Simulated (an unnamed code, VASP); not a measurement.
**ScAl3N4 in VASP and in the unnamed code**

```
Sc Al N
1.0
    -3.39937    0.00000    0.00000
     0.00000    5.95405    0.00000
     1.69968   -2.97703   -4.20711
Sc Al N
1 3 4
Cartesian
  0.0000 1.9718 0.0000
  -1.6997 4.9765 0.0000
  -1.6997 0.9936 -2.1396
  0.0000 3.9706 -2.0675
  -1.6997 -0.9884 -2.0407
  0.0000 1.9887 -2.1664
  -1.6997 0.8830 0.0000
  0.0000 4.0665 0.0000
```

Alike in both runs: functional r2SCAN; k mesh 6 × 6 × 6; occupations gaussian, width 0.1 eV; no spin polarisation.

The unnamed code relaxed the structure, and its values are those at the end. VASP's run is a single point on that final structure, the one shown.

|  | VASP | unnamed code |
| --- | --- | --- |
| version | VASP 6.6.1 | unnamed code |
| potentials or method | VASP PAW PBE potentials, release 64 (Sc_sv, Al, N) | scalar-relativistic, plane waves, PAW |
| plane-wave cutoff (eV) | 520 | 600 |
| valence electrons in the cell | 40 | 40 |

|  | VASP | unnamed code | unnamed code less VASP |
| --- | --- | --- | --- |
| gap on the k mesh at the Fermi level (eV) | 3.08 | 3.08 | -0.002 |
| least direct gap on the mesh (eV) | 3.26 | 3.23 | -0.025 |
| pressure (GPa) | 0.1 | -0.1 | -0.22 |
| rms of the force components (eV/Å) | 0.038 | 0.013 | -0.0256 |

VASP's potentials were made for PBE, not for r2SCAN.

How long it took:

- unnamed code: 19 s of wall time on 8 threads of an Intel Xeon 6975P-C (Granite Rapids), started by `dft run input.yaml --threads 8 --pin off --max-ram 22528MiB --backend cpu --events-out ev --progress --plain --runs-dir out`.

Each run was timed once on a shared host, so it is rough. The unnamed code's time covers its whole relaxation, of 8 steps. The unnamed code was a development build. These times show the scale of the cost.
